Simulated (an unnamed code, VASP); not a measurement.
## Ge2Sb3O in VASP and in the unnamed code

INCAR

```
SYSTEM = Ge2Sb3O
ALGO = Normal
EDIFF = 1E-6
ENCUT = 520
GGA = PE
ISIF = 2
ISMEAR = 0
LASPH = .TRUE.
LCHARG = .FALSE.
LREAL = .FALSE.
LWAVE = .FALSE.
NBANDS = 34
NELM = 100
PREC = Accurate
SIGMA = 0.1
```

Contents of KPOINTS:

```
k-points
0
G
  4 4 4
  0 0 0
```

POSCAR

```
Ge2Sb3O
1.0
   -3.0509953200      3.0509953200      3.7407205300
    3.0509953200     -3.0509953200      3.7407205300
    3.0509953200      3.0509953200     -3.7407205300
Ge Sb O
2 3 1
Direct
    0.2023057200      0.2023057200      0.0000000000
    0.7976942800      0.7976942800      0.0000000000
    0.7500000000      0.2500000000      0.5000000000
    0.2500000000      0.7500000000      0.5000000000
    0.5000000000      0.5000000000      0.0000000000
    0.0000000000      0.0000000000      0.0000000000
```

Input for the unnamed code:

```yaml
crystal:
  lattice:
    - [-3.05099532, 3.05099532, 3.74072053]
    - [3.05099532, -3.05099532, 3.74072053]
    - [3.05099532, 3.05099532, -3.74072053]
  atoms:
    - { symbol: Ge, position: [0.20230572, 0.20230572, 0.0] }
    - { symbol: Ge, position: [0.79769428, 0.79769428, 0.0] }
    - { symbol: Sb, position: [0.75, 0.25, 0.5] }
    - { symbol: Sb, position: [0.25, 0.75, 0.5] }
    - { symbol: Sb, position: [0.5, 0.5, 0.0] }
    - { symbol: O, position: [0.0, 0.0, 0.0] }
basis:
  ecutwfc: 420
kpoints:
  mp_grid: { grid: [4, 4, 4] }
hamiltonian:
  xc: pbe
scf:
  occupations: { method: gaussian, width: 0.1 }
  lower_state_search: "off"
output:
  forces: true
  stress: true
  eigenvalues: true
```

Alike in both runs: task single point; functional PBE; k mesh 4 × 4 × 4; occupations gaussian, width 0.1 eV; no spin polarisation.

|  | VASP | unnamed code |
| --- | --- | --- |
| version | VASP 6.6.1 | unnamed code |
| potentials or method | VASP PAW PBE potentials, release 64 (Ge_d, Sb, O) | scalar-relativistic, plane waves, PAW |
| plane-wave cutoff (eV) | 520 | 420 |
| valence electrons in the cell | 49 | 79 |

|  | VASP | unnamed code | unnamed code less VASP |
| --- | --- | --- | --- |
| gap on the k mesh at the Fermi level (eV) | none | none | - |
| pressure (GPa) | 25.4 | 26.3 | +0.85 |
| traceless stress, the component that is largest in VASP (GPa) | 50.69 | 52.27 | +1.583 |
| rms of the force components (eV/Å) | 1.998 | 2.228 | +0.2302 |

Atom by atom the forces differ by 0.230 eV/Å (rms over components). A gap of «none» marks a metal or a gap that the smearing closes. The functional is the same, so the differences come from potentials, cutoffs and numerics. VASP's potentials hold 49 valence electrons a cell and the unnamed code's 79, so a difference there can come from the potentials and not from the codes.

The k mesh is coarse, so the values compare programs but aren't converged. Neither program's run includes spin-orbit coupling.

How long it took:

- unnamed code: 13 s of wall time on 1 thread of an Intel Xeon at 2.5 GHz (Skylake/Cascade Lake), started by `dft run input.yaml --threads 1 --pin off --max-ram 2560MiB --backend cpu --events-out ev --progress --plain --runs-dir out`.

Each run was timed once on a host shared with other jobs, which can slow it. A run may also have computed things that aren't shown. The unnamed code was a development build.
